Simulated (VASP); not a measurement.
# BN (P6_3/mmc) in VASP: further runs, part 2 of 2

VASP 6.6.1.

### Step 3. Elastic constants, LDA

This run uses another cell than the first one, of 7.41 Å³/atom, 1.044 times its volume.

INCAR

```
SYSTEM = BN
  ALGO = Normal
  EDIFF = 1E-8
  ENCUT = 600
  IBRION = 6
  ISIF = 3
  ISMEAR = 0
  LASPH = .True.
  LCHARG = .False.
  LREAL = .False.
  LWAVE = .False.
  NBANDS = 16
  NELM = 80
  NFREE = 2
  NSW = 1
  POTIM = 0.015
  PREC = Accurate
  SIGMA = 0.01
```

KPOINTS

```
k-points
0
Gamma
  10 10 4
  0 0 0
```

POSCAR

```
BN
1.0
    2.4725026741      0.0000000000      0.0000000000
   -1.2362513371      2.1412501267      0.0000000000
    0.0000000000      0.0000000000      5.5951237012
B N
2 2
Direct
    0.3333333333      0.6666666667      0.2500000000
    0.6666666667      0.3333333333      0.7500000000
    0.3333333333      0.6666666667      0.7500000000
    0.6666666667      0.3333333333      0.2500000000
```

Potentials or basis: VASP PAW LDA potentials, release 64 (B, N).

Started as:

```console
> cat potpaw_LDA.64/B/POTCAR potpaw_LDA.64/N/POTCAR > POTCAR
> mpirun -np 1 vasp_std > vasp.out
```

OUTCAR:

```text
SYSTEM = BN
   EDIFF = 1E-8
   ENCUT = 600
   IBRION = 6
   ISIF = 3
   ISMEAR = 0
   LASPH = .True.
   LREAL = .False.
   NELM = 80
   NFREE = 2
   NSW = 1
   POTIM = 0.015
   PREC = Accurate

 ion  position               nearest neighbor table
   1  0.333  0.667  0.250-   4 1.43   4 1.43   4 1.43
   2  0.667  0.333  0.750-   3 1.43   3 1.43   3 1.43
   3  0.333  0.667  0.750-   2 1.43   2 1.43   2 1.43
   4  0.667  0.333  0.250-   1 1.43   1 1.43   1 1.43

  LATTYP: Found a hexagonal cell.
 ALAT       =     2.4725026741
 C/A-ratio  =     2.2629393933

  Lattice vectors:

 A1 = (   2.4725026741,   0.0000000000,   0.0000000000)
 A2 = (  -1.2362513371,   2.1412501267,   0.0000000000)
 A3 = (   0.0000000000,   0.0000000000,   5.5951237012)

Analysis of symmetry for initial positions (statically):
=====================================================================
 Subroutine PRICEL returns:
 Original cell was already a primitive cell.

 Routine SETGRP: Setting up the symmetry group for a
 hexagonal supercell.

 Subroutine GETGRP returns: Found 24 space group operations
 (whereof 12 operations were pure point group operations)
 out of a pool of 24 trial point group operations.

The static configuration has the point symmetry D_3d.
 The point group associated with its full space group is D_6h.

Analysis of symmetry for dynamics (positions and initial velocities):
=====================================================================
 Subroutine PRICEL returns:
 Original cell was already a primitive cell.

 Routine SETGRP: Setting up the symmetry group for a
 hexagonal supercell.

 Subroutine GETGRP returns: Found 24 space group operations
 (whereof 12 operations were pure point group operations)
 out of a pool of 24 trial point group operations.

The dynamic configuration has the point symmetry D_3d.
 The point group associated with its full space group is D_6h.

 Subroutine INISYM returns: Found 24 space group operations
 (whereof 12 operations are pure point group operations),
 and found     1 'primitive' translations

----------------------------------------------------------------------------------------

                                     Primitive cell

  volume of cell :      29.6220

  direct lattice vectors                    reciprocal lattice vectors
     2.472502674  0.000000000  0.000000000     0.404448501  0.233508451  0.000000000
    -1.236251337  2.141250127  0.000000000     0.000000000  0.467016902  0.000000000
     0.000000000  0.000000000  5.595123701     0.000000000  0.000000000  0.178727058

  length of vectors
[... 249 lines left out ...]

--------------------------------------- Ionic step       19  -------------------------------------------

 number of electron      15.9999999 magnetization

------------------------ aborting loop because EDIFF is reached ----------------------------------------
[... 71 lines left out ...]
--------------------------------------- Ionic step       21  -------------------------------------------

 number of electron      15.9999999 magnetization

 Free energy of the ion-electron system (eV)
  ---------------------------------------------------
  ext. energy  EPLUGINS =         0.00000000
  ---------------------------------------------------
  free energy    TOTEN  =       -38.45636714 eV

  energy without entropy =      -38.45636714  energy(sigma->0) =      -38.45636714

 E-fermi :   4.1055     XC(G=0): -11.6636

 val. band max:        4.0270047129   @ k =   0.3000   0.2000   0.0000
 cond. band min:       7.9037756503   @ k =   0.5000   0.0000   0.2500
 fundamental gap:      3.8767709375
 Fermi energy:         4.1054815549

 k-point     1 :       0.0000    0.0000    0.0000
  band No.  band energies     occupation
      1     -14.2723      2.00000
      2     -13.2730      2.00000
      3      -3.5988      2.00000
      4       0.9770      2.00000
      5       2.5551      2.00000
      6       2.5551      2.00000
[... 433 lines left out ...]
      3      -4.8710      2.00000
      4      -4.6830      2.00000
      5      -0.8789      2.00000
      6      -0.6700      2.00000
[... 8 lines left out ...]
     15      20.3714      0.00000
     16      24.2106      0.00000

 [... further k-points ...]
[... 5 lines left out ...]
  --------------------------------------------------------------------------------------
  -------------------------------------------------------------------------------------
  Total        1.9727095      1.9727095      1.7901627     -0.0000000      0.0000000      0.0000000
  in kB      106.6988793    106.6988793     96.8253816     -0.0000000      0.0000000      0.0000000
  external PRESSURE =     103.4077134 kB  Pullay stress =       0.0000000 kB
[... 19 lines left out ...]
  FREE ENERGIE OF THE ION-ELECTRON SYSTEM (eV)
  ---------------------------------------------------
  free  energy   TOTEN  =       -38.4563671435 eV

  energy  without entropy=      -38.4563671435  energy(sigma->0) =      -38.45636714

 INTERNAL STRAIN TENSORS FROM STRAINED CELLS
 ============================================

 INTERNAL STRAIN TENSOR FOR ION    1 for displacements in x,y,z  (eV/Angst):
          X           Y           Z          XY          YZ          ZX
  --------------------------------------------------------------------------------
  x     0.00000    -0.00000     0.00000   -15.24186     0.00000     0.00000
  y   -15.28772    15.33513    -0.00000    -0.00018    -0.00008    -0.00002
  z    -0.00000    -0.00000    -0.00000     0.00000     0.00095    -0.00000

 INTERNAL STRAIN TENSORS FROM DISPLACED ATOMS
 ============================================

 INTERNAL STRAIN TENSOR FOR ION    1 for displacements in x,y,z  (eV/Angst):
          X           Y           Z          XY          YZ          ZX
  --------------------------------------------------------------------------------
  x     0.00000    -0.00000     0.00000   -15.26218     0.00000     0.00000
  y   -15.26218    15.26218    -0.00000    -0.00000     0.00000     0.00000
  z     0.00000    -0.00000     0.00000     0.00000    -0.00000     0.00000

 INTERNAL STRAIN TENSOR FOR ION    4 for displacements in x,y,z  (eV/Angst):
          X           Y           Z          XY          YZ          ZX
  --------------------------------------------------------------------------------
  x    -0.00000     0.00000     0.00000    16.09848     0.00000     0.00000
  y    16.09848   -16.09848     0.00000     0.00000     0.00000     0.00000
  z    -0.00000     0.00000     0.00000    -0.00000     0.00000    -0.00000

 Eigenvectors and eigenvalues of the dynamical matrix
 ----------------------------------------------------

   1 f  =   42.563283 THz   267.432997 2PiTHz 1419.758310 cm-1   176.027517 meV
             X         Y         Z           dx          dy          dz
     -0.000000  1.427500  1.398781    -0.357145    0.390284   -0.000000
      1.236251  0.713750  4.196343     0.357145   -0.390284    0.000000
     -0.000000  1.427500  4.196343    -0.316737    0.346127   -0.000000
      1.236251  0.713750  1.398781     0.316737   -0.346127   -0.000000
[... 71 lines left out ...]
  12 f/i=    0.002078 THz     0.013054 2PiTHz    0.069303 cm-1     0.008592 meV
             X         Y         Z           dx          dy          dz
     -0.000000  1.427500  1.398781    -0.000000    0.000000   -0.466697
      1.236251  0.713750  4.196343    -0.000000    0.000000   -0.466697
     -0.000000  1.427500  4.196343    -0.000000    0.000000   -0.531220
      1.236251  0.713750  1.398781    -0.000000    0.000000   -0.531220

--------------------------------------------------------------------------------------------------------

 ELASTIC MODULI CONTR FROM IONIC RELAXATION (kBar)
 Direction    XX          YY          ZZ          XY          YZ          ZX
 --------------------------------------------------------------------------------
 XX        -640.0512    640.0512      0.0000      0.0000     -0.0000      0.0000
 YY         640.0512   -640.0512     -0.0000      0.0000      0.0000     -0.0000
 ZZ           0.0000     -0.0000     -0.0000     -0.0000      0.0000      0.0000
 XY           0.0000      0.0000     -0.0000   -640.0512      0.0000      0.0000
 YZ          -0.0000      0.0000      0.0000      0.0000     -0.0000     -0.0000
 ZX           0.0000     -0.0000      0.0000      0.0000     -0.0000     -0.0000
 --------------------------------------------------------------------------------

 TOTAL ELASTIC MODULI (kBar)
 Direction    XX          YY          ZZ          XY          YZ          ZX
 --------------------------------------------------------------------------------
 XX       10871.1422   2750.7777    136.5745     -0.0000      0.0000      0.0000
 YY        2750.7777  10871.1422    136.5745     -0.0000      0.0000     -0.0000
 ZZ         136.5745    136.5745   1026.2551     -0.0000      0.0000     -0.0000
 XY          -0.0000     -0.0000     -0.0000   4060.1822      0.0000     -0.0000
 YZ           0.0000     -0.0000      0.0000      0.0000    193.6314     -0.0000
 ZX           0.0000     -0.0000     -0.0000     -0.0000     -0.0000    193.6317
 --------------------------------------------------------------------------------
```

stdout:

```text
POSCAR found type information on POSCAR B N
 POSCAR found :  2 types and       4 ions
 scaLAPACK will be used
 LDA part: xc-table for (Slater(with rela. corr.)+CA(PZ))
 , standard interpolation
 POSCAR, INCAR and KPOINTS ok, starting setup
 FFT: planning ... GRIDC
 FFT: planning ... GRID_SOFT
 FFT: planning ... GRID
 WAVECAR not read
 entering main loop
 Found     4 degrees of freedom:
 Adding 6 more for cell shape distortion
 Finite differences POTIM= 0.01500 DOF=  10
 bond charge predicted
 Finite differences progress:
 bond charge predicted
 Finite differences progress:
 bond charge predicted
 Finite differences progress:
 bond charge predicted
 Finite differences progress:
 bond charge predicted
 Finite differences progress:
 bond charge predicted
 Finite differences progress:
 bond charge predicted
 Finite differences progress:
 bond charge predicted
 Finite differences progress:
 bond charge predicted
 Finite differences progress:
 bond charge predicted
 Finite differences progress:
 bond charge predicted
 Finite differences progress:
 bond charge predicted
 Finite differences progress:
 bond charge predicted
 Finite differences progress:
 bond charge predicted
 Finite differences progress:
 bond charge predicted
 Finite differences progress:
 bond charge predicted
 Finite differences progress:
 bond charge predicted
 Finite differences progress:
 bond charge predicted
 Finite differences progress:
 bond charge predicted
 Finite differences progress:
 bond charge predicted
 Finite differences progress:
```

Wall time 9.1 min (1 thread of Intel Xeon Platinum 8488C (Sapphire Rapids), shared host); peak memory 0.26 GiB.

Results:

```yaml
Voigt_bulk_modulus: 331 GPa
Highest_phonon_frequency_at_Γ_LO-TO_splitting_left_out: 1420 cm⁻¹
```

Phonon frequencies in cm⁻¹ (negative: imaginary):
```
              q point                                    frequencies
(0.000, 0.000, 0.000)  0 0 0 101 101 250 655 801 1416 1416 1420 1420
```

Elastic tensor in Voigt notation (GPa, in the Cartesian axes of the cell as first typed):
```
1098  286   24    0    0    0
 286 1098   24    0    0    0
  24   24  112    0    0    0
   0    0    0   19    0    0
   0    0    0    0   19    0
   0    0    0    0    0  406
```

Clamped-ion elastic tensor (GPa):
```
1162  222   24    0    0    0
 222 1162   24    0    0    0
  24   24  112    0    0    0
   0    0    0   19    0    0
   0    0    0    0   19    0
   0    0    0    0    0  470
```

Pressure term: the pressures along x, y and z are 10.7, 10.7 and 9.7 GPa, from the first "in kB" line of OUTCAR. That line isn't among those quoted here. VASP's IBRION = 6 tables leave the pressure out of the nine constants of the upper-left block (C11, C12, …, C33). This is a convention, and it matters only for a stressed cell: the moduli and the test of stability need the slopes of stress against strain, which include it. So each of those nine had the mean of the pressures along its two axes added, and the others, such as C44, are unchanged. For a stress that isn't hydrostatic this is approximate, and the constants may still be off by about 0.97 GPa. That makes C11 1098 GPa in place of 1087, and the Voigt bulk modulus 331 GPa in place of 320. The table in the OUTCAR excerpt is as VASP printed it.

Caveat: the cell is under stress, which shifts elastic constants.
